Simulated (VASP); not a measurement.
Set up this calculation in VASP 6.6.1, as the native input.

```yaml
Task: single point
Functional: PBEsol
Potentials_or_basis: VASP PAW PBE potentials, release 64 (As)
Cutoff: 500 eV
k_mesh: 18 × 18 × 18
Occupations: gaussian, width 0.15 eV
Spin: no spin polarisation
Dipole_correction: no
Further_INCAR_settings: ALGO = Normal; EDIFF = 1e-06; NBANDS = 8
```

The structure of As lies in POSCAR:

```
As
1.0
    2.8388658316      0.0000000000      0.0000000000
    0.0000000000      2.8388658316      0.0000000000
    0.0000000000      0.0000000000      2.7036817444
As
1
Direct
    0.5000000000      0.5000000000      0.5000000000
```

This cell differs from its parent crystal: strain +0.050 along x and y, +0.000 along z.

One way to write it, as run:

INCAR

```
PREC = Accurate
ENCUT = 500
EDIFF = 1E-6
ISMEAR = 0
SIGMA = 0.15
LREAL = False
LASPH = True
NELM = 120
ALGO = Normal
ISIF = 2
LWAVE = False
LCHARG = False
GGA = PS
NBANDS = 8
GGA_COMPAT = False
```

KPOINTS

```
regular mesh
0
Gamma
  18 18 18
```

Potentials or basis: VASP PAW PBE potentials, release 64 (As).

Launch:

```bash
$ cat potpaw_PBE.64/As/POTCAR > POTCAR
$ mpirun -np 1 vasp_std > vasp.out
```

Results of the run:

```yaml
Pressure: -7.3 GPa
Band_gap_on_the_k_mesh: zero (an odd number of electrons rules out a gap without spin polarisation)
```

Caveat: the cell differs from its parent crystal (strain +0.050 along x and y, +0.000 along z); the stress differs along the axes, from -10 to -3 GPa; the PAW data sets were made with another functional, which shifts forces and pressure a little; an odd number of electrons without spin polarisation forces a metal; a magnetic or distorted state may lie lower.

Run time: 34 s on 1 thread of Intel(R) Xeon(R) Processor (Emerald Rapids), on a shared host, peak memory 0.2 GiB.
